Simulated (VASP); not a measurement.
C: single point with PBE

The system is C, a slab with vacuum.

```
CELL_PARAMETERS angstrom
2.52552 0.00000 0.00000
0.00000 3.57163 0.00000
0.00000 0.00000 17.78833
ATOMIC_POSITIONS crystal
C 0.00000 0.03059 0.40371
C 0.50000 0.21941 0.40371
C 0.50000 0.51247 0.46038
C 0.00000 0.73753 0.46038
C 0.00000 0.01247 0.53962
C 0.50000 0.23753 0.53962
C 0.50000 0.53059 0.59629
C 0.00000 0.71941 0.59629
```

```
Program                : VASP 6.6.1
Task                   : single point
Functional             : PBE
Potentials or basis    : VASP PAW PBE potentials, release 64 (C)
Cutoff                 : 520 eV
k mesh                 : 10 × 8 × 1
Occupations            : gaussian, width 0.03 eV
Spin                   : no spin polarisation
Dipole correction      : yes
Further INCAR settings : ALGO = Normal; EDIFF = 1e-06; NBANDS = 26; NELMDL = -8
```

* Largest force: 0.035 eV/Å
* Band gap on the k mesh: zero (bands 16 and 17 overlap by 0.74 eV)

Forces on the atoms (eV/Å):
```
C    0.000 -0.005 -0.035
C    0.000  0.005 -0.035
C    0.000  0.002  0.026
C    0.000 -0.002  0.026
C    0.000  0.002 -0.026
C    0.000 -0.002 -0.026
C    0.000 -0.005  0.035
C    0.000  0.005  0.035
```

Levels at points of the mesh, in eV from the Fermi level:
```csv
k point,band 13,band 14,band 15,band 16,band 17,band 18,band 19,band 20
"(0.00, 0.00, 0.00)",-3.40,-2.94,-2.46,0.53,1.39,3.78,4.42,4.60
"(0.50, 0.00, 0.00)",-5.43,-5.43,-1.46,-1.46,0.18,0.18,4.88,4.88
"(0.00, 0.50, 0.00)",-3.60,-3.60,-1.00,-1.00,1.11,1.11,5.66,5.66
"(0.50, 0.50, 0.00)",-5.18,-5.18,-0.83,-0.83,1.21,1.21,6.58,6.58
```

Wall time 5.7 min on 1 thread of Intel(R) Xeon(R) Processor (Emerald Rapids), on a shared host, peak memory 0.29 GiB.
